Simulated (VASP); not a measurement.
Input of a VASP 6.6.1 run:

The input INCAR:

```
SYSTEM = Mg8O9
PREC     = Accurate       ! precision mode
ENCUT    = 520            ! plane-wave cutoff, eV
EDIFF    = 1E-6           ! SCF threshold, eV
ISMEAR   = -1             ! smearing method
SIGMA    = 0.05           ! smearing width, eV
LREAL    = .False.        ! projectors in reciprocal space
LASPH    = .True.         ! aspherical terms in the spheres
NELM     = 200            ! most SCF steps
ALGO     = Normal         ! electronic algorithm
ISIF     = 2              ! what is computed and relaxed
LWAVE    = .False.        ! write WAVECAR
LCHARG   = .False.        ! write CHGCAR
ISPIN    = 2              ! spin polarisation
MAGMOM   = 0 0 0 0 0 0 0 0 2 0 0 0 0 0 0 0 0 ! initial moments
LORBIT   = 11             ! projections on sites
GGA      = PE             ! functional
NBANDS   = 53             ! bands
GGA_COMPAT= .False.      
NELMDL   = -8
```

Contents of KPOINTS:

```
Automatic mesh
0
Gamma
  1 1 1
  0 0 0
```

File POSCAR:

```
Mg8O9
1.0
    5.9566675200      0.0000000000      0.0000000000
    0.0000000000      5.9566675200      0.0000000000
    0.0000000000      0.0000000000     16.0000000000
O Mg
9 8
Direct
    0.0000000000      0.0000000000      0.1250000000
    0.0000000000      0.5000000000      0.1250000000
    0.5000000000      0.0000000000      0.1250000000
    0.5000000000      0.5000000000      0.1250000000
    0.2500000000      0.2500000000      0.2566250000
    0.2500000000      0.7500000000      0.2566250000
    0.7500000000      0.2500000000      0.2566250000
    0.7500000000      0.7500000000      0.2566250000
    0.2500000000      0.2500000000      0.3566250000
    0.2500000000      0.2500000000      0.1250000000
    0.2500000000      0.7500000000      0.1250000000
    0.7500000000      0.2500000000      0.1250000000
    0.7500000000      0.7500000000      0.1250000000
    0.0000000000      0.0000000000      0.2566250000
    0.0000000000      0.5000000000      0.2566250000
    0.5000000000      0.0000000000      0.2566250000
    0.5000000000      0.5000000000      0.2566250000
```

Potentials or basis: VASP PAW PBE potentials, release 64 (O, Mg).

Command:

```console
$ cat potpaw_PBE.64/O/POTCAR potpaw_PBE.64/Mg/POTCAR > POTCAR
$ mpirun -np 1 vasp_gam > vasp.out
```

Question: What does it give for the net moment?

Answer: 0.00 μB per cell.

Question: Predict the largest force.

Answer: 1.715 eV/Å.

Forces in eV/Å, atoms in the order of the input:
```
O    0.208  0.208 -0.231
O    0.208 -0.208 -0.231
O   -0.208  0.208 -0.231
O   -0.208 -0.208 -0.231
O    0.000  0.000  0.355
O    0.000  0.000 -0.264
O    0.000  0.000 -0.264
O    0.000  0.000 -0.095
O    0.000  0.000 -1.715
Mg   0.000  0.000 -0.633
Mg   0.000  0.000  0.428
Mg   0.000  0.000  0.428
Mg   0.000  0.000  0.556
Mg  -0.524 -0.524  0.532
Mg  -0.524  0.524  0.532
Mg   0.524 -0.524  0.532
Mg   0.524  0.524  0.532
```

Caveat: the k points lie up to 1.05 Å⁻¹ apart, too coarse for converged energies, forces and pressures; there is no dipole correction, which matters where the two faces differ.

Run time: the PBE single point behind this (17 atoms in its input) took 4.5 min of wall time on one MPI rank of Intel Xeon 8481C. The host was shared, so the time is rough.
